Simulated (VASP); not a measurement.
A run of VASP 6.6.1 is set up as follows.

File INCAR:

```
SYSTEM = Hf8O15
ALGO     = Normal         ! electronic algorithm
EDIFF    = 1E-6           ! SCF threshold, eV
ENCUT    = 520            ! plane-wave cutoff, eV
GGA      = PE             ! functional
GGA_COMPAT= .False.      
ISIF     = 2              ! what is computed and relaxed
ISMEAR   = -1             ! smearing method
LASPH    = .True.         ! aspherical terms in the spheres
LCHARG   = .False.        ! write CHGCAR
LREAL    = .False.        ! projectors in reciprocal space
LWAVE    = .False.        ! write WAVECAR
NBANDS   = 102            ! bands
NELM     = 120            ! most SCF steps
PREC     = Accurate       ! precision mode
SIGMA    = 0.01           ! smearing width, eV
```

KPOINTS

```
Automatic mesh
0
Gamma
  2 2 2
  0.5 0.5 0.5
```

Contents of POSCAR:

```
Hf8O15
1.0
    0.0000000000      5.0690718900      5.1011025500
    5.2936327600      0.0000000000      5.1011025500
    5.2936327600      5.0690718900      0.0000000000
Hf O
8 15
Direct
    0.2450078400      0.0014672300      0.0251468000
    0.7537463900      0.5029242600      0.5228919900
    0.2313691300      0.4805101500      1.0125858600
    0.7757945600      0.9787658500      0.4857086000
    0.2294178200      0.0174836800      0.5143889800
    0.7232153500      0.5335019000      0.0108437800
    0.2485631200      0.4976027900      0.4652316000
    0.7450807400      1.0100063700      0.9633056400
    0.0317287600      0.3178797700      0.0566520800
    0.5476795400      0.8326699000      0.5362217200
    0.9084605100      0.9657394700      0.1624097100
    0.1106422200      0.3834479200      0.3603354900
    0.6043811100      0.8930341900      0.8498292900
    0.3484030200      0.6444106700      0.1027736300
    0.8564980200      0.1457033900      0.5960848300
    0.1441997500      0.8422473200      0.4113351500
    0.5204855700      0.3850243000      0.7946738600
    0.4003891400      0.0828763800      0.1595363000
    0.8927647900      0.5858297500      0.6580440400
    0.2263214000      0.1675874900      0.7093686500
    0.7336862200      0.6586667100      0.2027911700
    0.0884621900      0.7985312200      0.8297916800
    0.5784143200      0.3007805200      0.3462315100
```

Potentials or basis: VASP PAW PBE potentials, release 64 (Hf_pv, O).

Command:

```bash
$ cat potpaw_PBE.64/Hf_pv/POTCAR potpaw_PBE.64/O/POTCAR > POTCAR
$ mpirun -np 1 vasp_std > vasp.out
```

Task: Estimate the pressure.

Result: -1.3 GPa.

Task: What does it give for the largest force?

Result: 0.568 eV/Å.

Task: Predict the band gap on the k mesh.

Result: 0.18 eV.

Forces in eV/Å, atoms in the order of the input:
```
Hf   0.251 -0.063 -0.301
Hf   0.315 -0.349  0.077
Hf  -0.211  0.007 -0.085
Hf  -0.247  0.015 -0.409
Hf  -0.217  0.111 -0.139
Hf  -0.171  0.062 -0.538
Hf  -0.050  0.123 -0.455
Hf  -0.061 -0.063 -0.086
O   -0.010 -0.113  0.331
O    0.048 -0.151  0.104
O    0.162  0.080  0.054
O    0.070  0.166  0.084
O    0.051  0.077  0.206
O    0.163 -0.005  0.321
O    0.124  0.095  0.267
O   -0.218 -0.079  0.022
O   -0.055  0.099 -0.062
O    0.067 -0.174  0.209
O    0.119  0.014  0.210
O   -0.273 -0.014 -0.089
O   -0.238 -0.003  0.058
O    0.275  0.074 -0.129
O    0.105  0.089  0.352
```

Caveat: spin-orbit coupling is left out, which moves the levels of the heavy elements.

Timing: the PBE single point behind this (23 atoms in its input) took 13 min of wall time on one MPI rank of virtual AMD Turin. The host was shared, so the time is rough.
